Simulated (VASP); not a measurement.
# HgTe (R3m) in VASP: further runs

HgTe is run at these levels: PBEsol; tasks: single point.

All numbers are computed with VASP 6.6.1; they aren't measurements. Logs are shortened: lines on timing, memory, paths and dates and some standing lists are left out, and cuts for length are marked.

### 1 The cell of the first run

It takes space group R3m (No. 160, trigonal). Conventional cell: a = 5.744 Å, b = 5.744 Å, c = 7.034 Å, α = 90.00°, β = 90.00°, γ = 120.00°. Hg (site symmetry 3m) has 1 Te at 1.76 Å within 2.3 Å. Te (site symmetry 3m) has 1 Hg at 1.76 Å within 2.3 Å.

### 2 Single point, PBEsol

INCAR

```
SYSTEM = HgTe
  PREC = Accurate
  ENCUT = 520
  EDIFF = 1E-6
  ISMEAR = 0
  SIGMA = 0.15
  LREAL = .False.
  LASPH = .True.
  NELM = 100
  ALGO = Normal
  ISIF = 2
  LWAVE = .False.
  LCHARG = .True.
  GGA = PS
  LELF = .True.
  LVHAR = .True.
  NBANDS = 16
```

KPOINTS

```
regular mesh
0
Gamma
  14 14 14
  0 0 0
```

POSCAR

```
HgTe
1.0
   -1.3537851681      2.7075703362      2.7075703362
    2.7075703362     -1.3537851681      2.7075703362
    2.7075703362      2.7075703362     -1.3537851681
Hg Te
1 1
Direct
    0.0000000000      0.0000000000      0.0000000000
    0.7500000000      0.7500000000      0.7500000000
```

Potentials or basis: VASP PAW PBE potentials, release 64 (Hg, Te).

Started as:

```console
> cat potpaw_PBE.64/Hg/POTCAR potpaw_PBE.64/Te/POTCAR > POTCAR
> mpirun -np 1 vasp_std > vasp.out
```

OUTCAR:

```text
SYSTEM = HgTe
   PREC = Accurate
   ENCUT = 520
   EDIFF = 1E-6
   ISMEAR = 0
   LREAL = .False.
   LASPH = .True.
   NELM = 100
   ISIF = 2
   GGA = PS

 ion  position               nearest neighbor table
   1  0.000  0.000  0.000-   2 1.76   2 3.37   2 3.37   2 3.37
   2  0.750  0.750  0.750-   1 1.76   1 3.37   1 3.37   1 3.37

 -----------------------------------------------------------------------------
|                                                                             |
|           W    W    AA    RRRRR   N    N  II  N    N   GGGG   !!!           |
|           W    W   A  A   R    R  NN   N  II  NN   N  G    G  !!!           |
|           W    W  A    A  R    R  N N  N  II  N N  N  G       !!!           |
|           W WW W  AAAAAA  RRRRR   N  N N  II  N  N N  G  GGG   !            |
|           WW  WW  A    A  R   R   N   NN  II  N   NN  G    G                |
|           W    W  A    A  R    R  N    N  II  N    N   GGGG   !!!           |
|                                                                             |
|     The distance between some ions is very small. Please check the          |
|     nearest-neighbor list in the OUTCAR file.                               |
|     I HOPE YOU KNOW WHAT YOU ARE DOING!                                     |
|                                                                             |
 -----------------------------------------------------------------------------

  LATTYP: Found a simple cubic cell.
 ALAT       =     4.0613555043

  Lattice vectors:

 A1 = (  -1.3537851681,   2.7075703362,   2.7075703362)
 A2 = (   2.7075703362,  -1.3537851681,   2.7075703362)
 A3 = (   2.7075703362,   2.7075703362,  -1.3537851681)

Analysis of symmetry for initial positions (statically):
=====================================================================
 Subroutine PRICEL returns:
 Original cell was already a primitive cell.

 Routine SETGRP: Setting up the symmetry group for a
 simple cubic supercell.

 Subroutine GETGRP returns: Found  6 space group operations
 (whereof  6 operations were pure point group operations)
 out of a pool of 48 trial point group operations.

The static configuration has the point symmetry C_3v.

Analysis of symmetry for dynamics (positions and initial velocities):
=====================================================================
 Subroutine PRICEL returns:
 Original cell was already a primitive cell.

 Routine SETGRP: Setting up the symmetry group for a
 simple cubic supercell.

 Subroutine GETGRP returns: Found  6 space group operations
 (whereof  6 operations were pure point group operations)
 out of a pool of 48 trial point group operations.

The dynamic configuration has the point symmetry C_3v.

 Subroutine INISYM returns: Found  6 space group operations
 (whereof  6 operations are pure point group operations),
 and found     1 'primitive' translations

----------------------------------------------------------------------------------------

                                     Primitive cell

  volume of cell :      66.9905

  direct lattice vectors                    reciprocal lattice vectors
    -1.353785168  2.707570336  2.707570336    -0.082074404  0.164148808  0.164148808
     2.707570336 -1.353785168  2.707570336     0.164148808 -0.082074404  0.164148808
     2.707570336  2.707570336 -1.353785168     0.164148808  0.164148808 -0.082074404

  length of vectors
     4.061355504  4.061355504  4.061355504     0.246223213  0.246223213  0.246223213

  position of ions in fractional coordinates (direct lattice)
     0.000000000  0.000000000  0.000000000
     0.750000000  0.750000000  0.750000000

  ion indices of the primitive-cell ions
   primitive index   ion index
                 1           1
                 2           2

----------------------------------------------------------------------------------------

 KPOINTS: regular mesh

Automatic generation of k-mesh.
 Grid dimensions read from file:
 generate k-points for:   14   14   14

 Generating k-lattice:

  Cartesian coordinates                     Fractional coordinates (reciprocal lattice)
    -0.005862457  0.011724915  0.011724915     0.071428571  0.000000000  0.000000000
     0.011724915 -0.005862457  0.011724915     0.000000000  0.071428571  0.000000000
     0.011724915  0.011724915 -0.005862457     0.000000000  0.000000000  0.071428571

  Length of vectors
     0.017587372  0.017587372  0.017587372

  Shift w.r.t. Gamma in fractional coordinates (k-lattice)
     0.000000000  0.000000000  0.000000000

 Subroutine IBZKPT returns following result:
 ===========================================

 Found    288 irreducible k-points:

 Following reciprocal coordinates:
            Coordinates               Weight
  0.000000  0.000000  0.000000      1.000000
  0.071429  0.000000  0.000000      6.000000
  0.142857  0.000000  0.000000      6.000000
  0.214286  0.000000  0.000000      6.000000
  0.285714  0.000000  0.000000      6.000000
  0.357143  0.000000  0.000000      6.000000
[... 16 lines left out ...]
 -0.142857  0.142857  0.000000      6.000000
  0.214286  0.142857  0.000000     12.000000
 [... further k-points ...]
   k-points           NKPTS =    288   k-points in BZ     NKDIM =    288   number of bands    NBANDS=     16
   number of dos      NEDOS =    301   number of ions     NIONS =      2
   total plane-waves  NPLWV =  27000
   dimension x,y,z NGX =    30 NGY =   30 NGZ =   30
   dimension x,y,z NGXF=    60 NGYF=   60 NGZF=   60
   ions per type =               1   1
   NGX,Y,Z   is equivalent  to a cutoff of  12.28, 12.28, 12.28 a.u.
   NGXF,Y,Z  is equivalent  to a cutoff of  24.56, 24.56, 24.56 a.u.
 SYSTEM =  HgTe
   PREC   = accura    normal or accurate (medium, high low for compatibility)
   ISTART =      0    job   : 0-new  1-cont  2-samecut
   ICHARG =      2    charge: 1-file 2-atom 10-const
   ISPIN  =      1    spin polarized calculation?
   LNONCOLLINEAR =      F non collinear calculations
   LSORBIT =      F    spin-orbit coupling
   LASPH  =      T    aspherical Exc in radial PAW
   ENCUT  =  520.0 eV  38.22 Ry    6.18 a.u.   7.55  7.55  7.55*2*pi/ulx,y,z
   NELM   =    100;   NELMIN=  2; NELMDL= -5     # of ELM steps
   EDIFF  = 0.1E-05   stopping-criterion for ELM
   LREAL  =      F    real-space projection
[... 7 lines left out ...]
   TEBEG  =    0.0;   TEEND  =   0.0 temperature during run
   PSTRESS=    0.0 pullay stress
   NELECT =      18.0000    total number of electrons
   NUPDOWN=      -1.0000    fix difference up-down
   EMIN   =  10.00;   EMAX   =-10.00  energy-range for DOS
   EFERMI =   0.00;   METHOD = LEGACY
   ISMEAR =     0;   SIGMA  =   0.15  broadening in eV -4-tet -1-fermi 0-gaus
   EFERMI_NEDOS =   21; number of points for ismear=-14 and -15
   IALGO  =     38    algorithm
   IMIX   =      4    mixing-type and parameters
     AMIX     =   0.40;   BMIX     =  1.00
     AMIX_MAG =   1.60;   BMIX_MAG =  1.00
  volume/ion in A,a.u.               =      33.50       226.04
  Fermi-wavevector in a.u.,A,eV,Ry     =   1.056399  1.996305 15.183815  1.115979
  Thomas-Fermi vector in A             =   2.191633
   LORBIT       =      0    0 simple, 1 ext, 2 COOP (PROOUT), +10 PAW based schemes
   GGA     = PS    functional components
   LHFCALC =     F    Hartree Fock is set to
   AEXX    =    0.0000 exact exchange contribution
   IVDW    =     0    specifies the selected vdW correction
   LEPSILON=     F    determine dielectric tensor
   LRPA    =     F    only Hartree local field effects (RPA)
 non-spin polarized calculation
 Gauss-broadening in eV      SIGMA  =   0.15
  energy-cutoff  :      520.00
  volume of cell :       66.99
 maximum number of plane-waves:      1856
   NGX = 15   NGY = 15   NGZ = 15

 number of electron      18.0000002 magnetization

 Free energy of the ion-electron system (eV)
  ---------------------------------------------------
  ext. energy  EPLUGINS =         0.00000000
  ---------------------------------------------------
  free energy    TOTEN  =        10.29938028 eV

  energy without entropy =       10.31258351  energy(sigma->0) =       10.30598190

 E-fermi :   3.6144     XC(G=0):  -8.8540

 val. band max:        3.6083162765   @ k =  -0.4286   0.4286   0.4286
 cond. band min:       3.6167671707   @ k =   0.5000   0.5000   0.0714
 fundamental gap:      0.0084508942
 Fermi energy:         3.6144305801

 k-point     1 :       0.0000    0.0000    0.0000
  band No.  band energies     occupation
      1     -11.3318      2.00000
      2      -7.4577      2.00000
      3      -7.4577      2.00000
      4      -6.4429      2.00000
      5      -5.1696      2.00000
      6      -5.1696      2.00000
[... 8 lines left out ...]
     15      13.2976      0.00000
     16      15.1025      0.00000

 k-point     2 :       0.0714    0.0000    0.0000
  band No.  band energies     occupation
      1     -11.3243      2.00000
      2      -7.4570      2.00000
      3      -7.4517      2.00000
      4      -6.4251      2.00000
      5      -5.1722      2.00000
      6      -5.1664      2.00000
[... 8 lines left out ...]
     15      13.1804      0.00000
     16      14.6655      0.00000

 k-point     3 :       0.1429    0.0000    0.0000
  band No.  band energies     occupation
      1     -11.3033      2.00000
      2      -7.4552      2.00000
      3      -7.4352      2.00000
      4      -6.3722      2.00000
      5      -5.1793      2.00000
      6      -5.1564      2.00000
[... 8 lines left out ...]
     15      12.7781      0.00000
     16      14.0711      0.00000

 k-point     4 :       0.2143    0.0000    0.0000
  band No.  band energies     occupation
      1     -11.2730      2.00000
      2      -7.4526      2.00000
      3      -7.4126      2.00000
      4      -6.2861      2.00000
      5      -5.1896      2.00000
      6      -5.1375      2.00000
[... 8 lines left out ...]
     15      12.3983      0.00000
     16      13.3127      0.00000
[... 324 lines left out ...]
 k-point    22 :       0.1429    0.1429    0.0000
  band No.  band energies     occupation
      1     -11.2730      2.00000
      2      -7.4400      2.00000
      3      -7.4208      2.00000
      4      -6.3092      2.00000
      5      -5.1795      2.00000
      6      -5.1641      2.00000
[... 8 lines left out ...]
     15      12.9965      0.00000
     16      13.3068      0.00000

 k-point    23 :      -0.1429    0.1429    0.0000
  band No.  band energies     occupation
      1     -11.2803      2.00000
      2      -7.4489      2.00000
      3      -7.4209      2.00000
      4      -6.2922      2.00000
      5      -5.1755      2.00000
      6      -5.1446      2.00000
[... 8 lines left out ...]
     15      12.6333      0.00000
     16      13.6584      0.00000

 k-point    24 :       0.2143    0.1429    0.0000
  band No.  band energies     occupation
      1     -11.2438      2.00000
      2      -7.4354      2.00000
      3      -7.3992      2.00000
      4      -6.2235      2.00000
      5      -5.1870      2.00000
      6      -5.1526      2.00000
[... 8 lines left out ...]
     15      12.7483      0.00000
     16      12.9914      0.00000

 [... further k-points ...]
[... 5 lines left out ...]
  --------------------------------------------------------------------------------------
  -------------------------------------------------------------------------------------
  Total       31.8573782     31.8573782     31.8573782     30.9933044     30.9933044     30.9933044
  in kB      761.9168776    761.9168776    761.9168776    741.2512607    741.2512607    741.2512607
  external PRESSURE =     761.9168776 kB  Pullay stress =       0.0000000 kB

 VOLUME and BASIS-vectors are now :
 -----------------------------------------------------------------------------
  energy-cutoff  :      520.00
  volume of cell :       66.99
      direct lattice vectors                 reciprocal lattice vectors
    -1.353785168  2.707570336  2.707570336    -0.082074404  0.164148808  0.164148808
     2.707570336 -1.353785168  2.707570336     0.164148808 -0.082074404  0.164148808
     2.707570336  2.707570336 -1.353785168     0.164148808  0.164148808 -0.082074404

 POSITION                                       TOTAL-FORCE (eV/Angst)
 -----------------------------------------------------------------------------------
      0.00000      0.00000      0.00000        30.134204     30.134204     30.134204
      3.04602      3.04602      3.04602       -30.134204    -30.134204    -30.134204
 -----------------------------------------------------------------------------------
    total drift:                               -0.000173     -0.000173     -0.000173

  FREE ENERGIE OF THE ION-ELECTRON SYSTEM (eV)
  ---------------------------------------------------
  free  energy   TOTEN  =        10.2993802800 eV

  energy  without entropy=       10.3125835106  energy(sigma->0) =       10.30598190
```

Wall time 6.8 min (1 thread of Intel Xeon Platinum 8488C (Sapphire Rapids), shared host); peak memory 0.43 GiB.

Results:

* Free energy: 10.2994 eV
* Pressure: 76.2 GPa
* Largest force: 52.194 eV/Å
* Band gap on the k mesh: zero (band 9 reaches 3.69 eV, above the bottom of band 10 at 3.43 eV)

Forces in eV/Å, atoms in the order of the input:
```
Hg   30.134  30.134  30.134
Te  -30.134 -30.134 -30.134
```

Stress tensor (GPa, compression positive):
```
76.19 74.13 74.13
74.13 76.19 74.13
74.13 74.13 76.19
```

Caveat: the PAW data sets were made with another functional, which shifts forces and pressure a little; spin-orbit coupling is left out, which moves the levels of the heavy elements.

### 3 Single point, PBEsol

INCAR

```
SYSTEM = HgTe
PREC     = Accurate       ! precision mode
ENCUT    = 520            ! plane-wave cutoff, eV
EDIFF    = 1E-7           ! SCF threshold, eV
ISMEAR   = 0              ! smearing method
SIGMA    = 0.15           ! smearing width, eV
LREAL    = .False.        ! projectors in reciprocal space
LASPH    = .True.         ! aspherical terms in the spheres
NELM     = 80             ! most SCF steps
ALGO     = Normal         ! electronic algorithm
ISIF     = 2              ! what is computed and relaxed
LWAVE    = .False.        ! write WAVECAR
LCHARG   = .False.        ! write CHGCAR
GGA      = PS             ! functional
NBANDS   = 16             ! bands
```

KPOINTS

```
Automatic mesh
0
Gamma
  14 14 14
  0 0 0
```

POSCAR

```
HgTe
1.0
    1.7056624303      4.2641560758      4.2641560758
    4.2641560758      1.7056624303      4.2641560758
    4.2641560758      4.2641560758      1.7056624303
Hg Te
1 1
Direct
    0.0000000000      0.0000000000      0.0000000000
    0.7500000000      0.7500000000      0.7500000000
```

Potentials or basis: VASP PAW PBE potentials, release 64 (Hg, Te).

Started as:

```console
> cat potpaw_PBE.64/Hg/POTCAR potpaw_PBE.64/Te/POTCAR > POTCAR
> mpirun -np 1 vasp_std > vasp.out
```

Run time: 19 min. Hardware: 1 thread of Intel Xeon Platinum 8488C (Sapphire Rapids), shared host; peak memory 0.55 GiB.

The run converged. Its results:

```yaml
Free_energy: -1.8850 eV
Pressure: 17.0 GPa
Largest_force: 3.621 eV/Å
Band_gap_on_the_k_mesh: zero (band 9 reaches 4.75 eV, above the bottom of band 10 at 3.00 eV)
```

Forces in eV/Å, atoms in the order of the input:
```
Hg  -2.091 -2.091 -2.091
Te   2.091  2.091  2.091
```

Stress tensor (GPa, compression positive):
```
16.98 -3.44 -3.44
-3.44 16.98 -3.44
-3.44 -3.44 16.98
```

Levels at points of the mesh, in eV from the Fermi level:
```
           k point  band 5  band 6  band 7  band 8  band 9  band 10  band 11  band 12  band 13  band 14
(0.00, 0.00, 0.00)   -7.75   -7.75   -5.02   -1.36    1.28     1.28     5.14     7.17     7.17     8.16
(0.50, 0.00, 0.00)   -7.40   -7.03   -6.04   -2.74   -0.66    -0.48     3.89     4.28     5.26     6.91
(0.50, 0.50, 0.00)   -7.40   -7.08   -6.01   -2.97   -0.72    -0.26     3.58     4.28     6.95     7.47
(0.50, 0.50, 0.50)   -7.75   -7.75   -5.67    0.69    1.24     1.24     4.11     5.89     7.23     7.23
```

Caveat: the PAW data sets were made with another functional, which shifts forces and pressure a little; spin-orbit coupling is left out, which moves the levels of the heavy elements.
